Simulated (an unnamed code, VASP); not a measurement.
BP in VASP and in the unnamed code

Contents of INCAR:

```
SYSTEM = BP
PREC = Accurate
ENCUT = 500
EDIFF = 1E-6
ISMEAR = 0
SIGMA = 0.01
LREAL = .FALSE.
LASPH = .TRUE.
NELM = 120
ALGO = Normal
ISIF = 2
LWAVE = .FALSE.
LCHARG = .FALSE.
NBANDS = 11
GGA_COMPAT = .FALSE.
```

The input KPOINTS:

```
Automatic mesh
0
G
  8 8 8
  0 0 0
```

POSCAR

```
BP
1.0
    0.0000000000      2.2341562167      2.2341562167
    2.2341562167      0.0000000000      2.2341562167
    2.2341562167      2.2341562167      0.0000000000
B P
1 1
Direct
    0.0000000000      0.0000000000      0.0000000000
    0.7500000000      0.7500000000      0.7500000000
```

Input for the unnamed code:

```yaml
crystal:
  lattice:
    - [0.0, 2.23415621673, 2.23415621673]
    - [2.23415621673, 0.0, 2.23415621673]
    - [2.23415621673, 2.23415621673, 0.0]
  atoms:
    - { symbol: B, position: [0.0, 0.0, 0.0] }
    - { symbol: P, position: [0.75, 0.75, 0.75] }
kpoints:
  mp_grid: { grid: [8, 8, 8] }
scf:
  occupations: { method: fixed }
  convergence: { dr2_threshold: 1.0e-10 }
hamiltonian:
  xc: lda
  pseudopotentials: { kind: all_electron, lapw: { basis_error: 0.0005 } }
output:
  forces: true
  stress: true
  eigenstates:
    kpoints:
      - [0.0, 0.0, 0.0]
      - [0.0, 0.416035282, 0.416035282]
      - [0.416035282, 0.0, 0.416035282]
      - [0.416035282, 0.416035282, 0.0]
      - [0.5, 0.5, 0.0]
      - [0.5, 0.0, 0.5]
      - [0.0, 0.5, 0.5]
      - [0.0, 0.5, 0.0]
      - [0.5, 0.0, 0.0]
      - [0.0, 0.0, 0.5]
      - [0.5, 0.5, 0.5]
  eigenvalues: true
```

Alike in both runs: task single point; functional LDA; k mesh 8 × 8 × 8; no spin polarisation.

|  | VASP | unnamed code |
| --- | --- | --- |
| version | VASP 6.6.1 | unnamed code |
| potentials or method | VASP PAW LDA potentials, release 64 (B, P), cutoff 500 eV | all-electron LAPW, scalar-relativistic |
| occupations | gaussian, width 0.01 eV | fixed |

|  | VASP | unnamed code | unnamed code less VASP |
| --- | --- | --- | --- |
| gap on the k mesh at the Fermi level (eV) | 1.17 | 1.17 | +0.002 |
| pressure (GPa) | 2.6 | 2.7 | +0.09 |

LDA's correlation is that of Perdew and Zunger in VASP and of Perdew and Wang (1992) in the unnamed code. The unnamed code ran all-electron here, and VASP with PAW potentials.

Run times:

- unnamed code: 5.3 s of wall time on 1 thread of an Arm Neoverse V1, started by `dft run input.yaml --threads 1 --pin off --max-ram 3072MiB --backend cpu --events-out ev --progress --plain --runs-dir out`.

Each time is that of a single run on a host shared with other jobs, which can slow it. A run may also have computed things that aren't shown. The unnamed code was a development build.
